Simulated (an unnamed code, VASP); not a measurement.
# One calculation of MgO, two programs

File INCAR:

```
SYSTEM = MgO
PREC = Accurate
ENCUT = 840
EDIFF = 1E-6
ISMEAR = 0
SIGMA = 0.05
LREAL = .FALSE.
LASPH = .TRUE.
NELM = 120
ALGO = Normal
ISIF = 2
LWAVE = .FALSE.
LCHARG = .FALSE.
GGA = PE
NBANDS = 15
GGA_COMPAT = .FALSE.
```

File KPOINTS:

```
Automatic mesh
0
G
  10 10 10
  0 0 0
```

The input POSCAR:

```
MgO
1.0
    0.0000000000      2.1351500000      2.1351500000
    2.1351500000      0.0000000000      2.1351500000
    2.1351500000      2.1351500000      0.0000000000
Mg O
1 1
Direct
    0.0000000000      0.0000000000      0.0000000000
    0.5000000000      0.5000000000      0.5206983930
```

Input for the unnamed code:

```yaml
crystal:
  lattice:
    - [0.0, 2.13515, 2.13515]
    - [2.13515, 0.0, 2.13515]
    - [2.13515, 2.13515, 0.0]
  atoms:
    - { symbol: Mg, position: [0.0, 0.0, 0.0] }
    - { symbol: O, position: [0.5, 0.5, 0.520698393] }
basis:
  ecutwfc: 420
kpoints:
  mp_grid: { grid: [10, 10, 10] }
hamiltonian:
  xc: pbe
scf:
  occupations: { method: gaussian, width: 0.05 }
  convergence: { dr2_threshold: 1.0e-06 }
  mixing: { preconditioner: kerker }
output:
  forces: true
  eigenvalues: true
  stress: true
```

Alike in both runs: task single point; functional PBE; k mesh 10 × 10 × 10; occupations gaussian, width 0.05 eV; no spin polarisation.

|  | VASP | unnamed code |
| --- | --- | --- |
| version | VASP 6.6.1 | unnamed code |
| potentials or method | VASP PAW PBE potentials, release 64 (Mg_sv, O) | scalar-relativistic, plane waves, PAW |
| plane-wave cutoff (eV) | 840 | 420 |
| valence electrons in the cell | 16 | 16 |

```csv
,VASP,unnamed code,unnamed code less VASP
gap on the k mesh at the Fermi level (eV),4.35,4.35,+0.002
pressure (GPa),-1.3,-1.4,-0.02
"traceless stress, the component that is largest in VASP (GPa)",-0.40,-0.40,+0.004
rms of the force components (eV/Å),0.165,0.162,-0.0039
```

Atom by atom the forces differ by 0.004 eV/Å (rms over components). The unnamed code's warnings: force scf threshold loose, stress scf threshold loose.

Time and hardware:

- unnamed code: 2.4 s of wall time on 1 thread of an Intel Xeon Platinum 8488C (Sapphire Rapids), started by `dft run input.yaml --threads 1 --pin off --max-ram 2560MiB --backend cpu --events-out ev --progress --plain --runs-dir out`.

Each time is that of a single run on a host shared with other jobs, which can slow it. A run may also have computed things that aren't shown. The unnamed code was a development build.
